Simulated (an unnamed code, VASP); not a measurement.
# Si in VASP and in the unnamed code

The input INCAR:

```
SYSTEM = Si
ALGO = Normal ; EDIFF = 1E-6
ENCUT = 520 ; GGA = PE
ISIF = 2 ; ISMEAR = 0
LASPH = .TRUE. ; LCHARG = .TRUE.
LELF = .TRUE. ; LREAL = .FALSE.
LVHAR = .TRUE. ; LWAVE = .FALSE.
NBANDS = 16 ; NELM = 100
PREC = Accurate ; SIGMA = 0.05
```

The input KPOINTS:

```
k-points
0
G
  12 12 6
  0 0 0
```

POSCAR

```
Si
1.0
    3.5815064503      0.0000000000      0.0000000000
   -1.7907532251      3.5685944727      0.0000000000
    0.0000000000      0.0000000000      6.3646810974
Si
4
Direct
    0.3333333333      0.6666666667      0.0629320729
    0.6666666667      0.3333333333      0.5629320729
    0.3333333333      0.6666666667      0.4370679271
    0.6666666667      0.3333333333      0.9370679271
```

Input for the unnamed code:

```yaml
crystal:
  lattice:
    - [3.5815064503, 0.0, 0.0]
    - [-1.7907532251, 3.5685944727, 0.0]
    - [0.0, 0.0, 6.3646810974]
  atoms:
    - { symbol: Si, position: [0.3333333333, 0.6666666667, 0.0629320729] }
    - { symbol: Si, position: [0.6666666667, 0.3333333333, 0.5629320729] }
    - { symbol: Si, position: [0.3333333333, 0.6666666667, 0.4370679271] }
    - { symbol: Si, position: [0.6666666667, 0.3333333333, 0.9370679271] }
basis:
  ecutwfc: 420
kpoints:
  mp_grid: { grid: [12, 12, 6] }
hamiltonian:
  xc: pbe
  pseudopotentials: { kind: paw, paw: { folder: soft_1 } }
scf:
  occupations: { method: gaussian, width: 0.05 }
output:
  forces: true
  stress: true
  eigenvalues: true
```

Change from the starting cell: engineering shear strain xy +0.0000, strain +e along x and -e along y -0.0700.

Alike in both runs: task single point; functional PBE; k mesh 12 × 12 × 6; occupations gaussian, width 0.05 eV; no spin polarisation.

|  | VASP | unnamed code |
| --- | --- | --- |
| version | VASP 6.6.1 | unnamed code |
| potentials or method | VASP PAW PBE potentials, release 64 (Si) | scalar-relativistic, plane waves, PAW |
| plane-wave cutoff (eV) | 520 | 420 |
| valence electrons in the cell | 16 | 16 |

```csv
,VASP,unnamed code,unnamed code less VASP
gap on the k mesh at the Fermi level (eV),none,none,-
pressure (GPa),1.3,1.4,+0.06
"traceless stress, the component that is largest in VASP (GPa)",12.00,11.98,-0.020
rms of the force components (eV/Å),0.508,0.510,+0.0020
```

Atom by atom the forces differ by 0.002 eV/Å (rms over components). A gap of «none» marks a metal or a gap that the smearing closes.

How long it took:

|  | VASP | unnamed code |
| --- | --- | --- |
| wall time | not given | 8.2 s |
| run on | 1 core | 2 threads |
| processor | Intel Xeon 6975P-C (Granite Rapids) | Arm Neoverse N1 |
| launch command | `mpirun -np 1 vasp_std > vasp.out` | `dft run input.yaml --threads 2 --pin off --max-ram 4096MiB --backend cpu --events-out ev --progress --plain --runs-dir out` |

Each run was timed once on a host shared with other jobs, which can slow it. A time includes anything else that the run computed. The unnamed code was a development build. These times show the scale of the cost.
